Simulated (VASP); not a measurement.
# Se: electric field gradients with PBE

Crystal: Se.

```
Se
1.0
     0.00000    2.18059    2.18059
     2.18059    0.00000    2.18059
     2.18059    2.18059    0.00000
Se
1
Direct
  0.00000 0.00000 0.00000
```

This cell differs from its parent crystal: volume scaled by 1.02.

- Program: VASP 6.6.1
- Task: electric field gradients
- Functional: PBE
- Potentials or basis: VASP PAW PBE potentials, release 64 (Se)
- Cutoff: 520 eV
- k mesh: 16 × 16 × 16
- Occupations: fermi-dirac, width 0.03 eV
- Spin: no spin polarisation
- Dipole correction: no
- Further INCAR settings: ALGO = Normal; EDIFF = 1e-08; NBANDS = 9

```
Pressure               : -1.3 GPa
Band gap on the k mesh : zero (band 3 reaches 8.10 eV, above the bottom of band 4 at 3.02 eV)
```

Levels at points of the mesh, in eV from the Fermi level:
| k point | band 1 | band 2 | band 3 | band 4 | band 5 | band 6 | band 7 |
| --- | --- | --- | --- | --- | --- | --- | --- |
| (0.00, 0.00, 0.00) | -15.86 | 2.93 | 2.93 | 2.93 | 10.85 | 12.00 | 12.00 |
| (0.50, 0.00, 0.00) | -12.78 | -6.52 | 1.72 | 1.72 | 8.42 | 11.12 | 11.12 |
| (0.50, 0.50, 0.00) | -11.59 | -5.68 | -0.77 | -0.77 | 5.03 | 6.00 | 22.48 |

Wall time 7.5 s on 1 thread of Intel(R) Xeon(R) 6975P-C (Granite Rapids) (shared host), peak memory 0.15 GiB.

Caveat: without QUAD_EFG the Cq values of the log hold for a quadrupole moment of 1 mb, not for the nuclei.
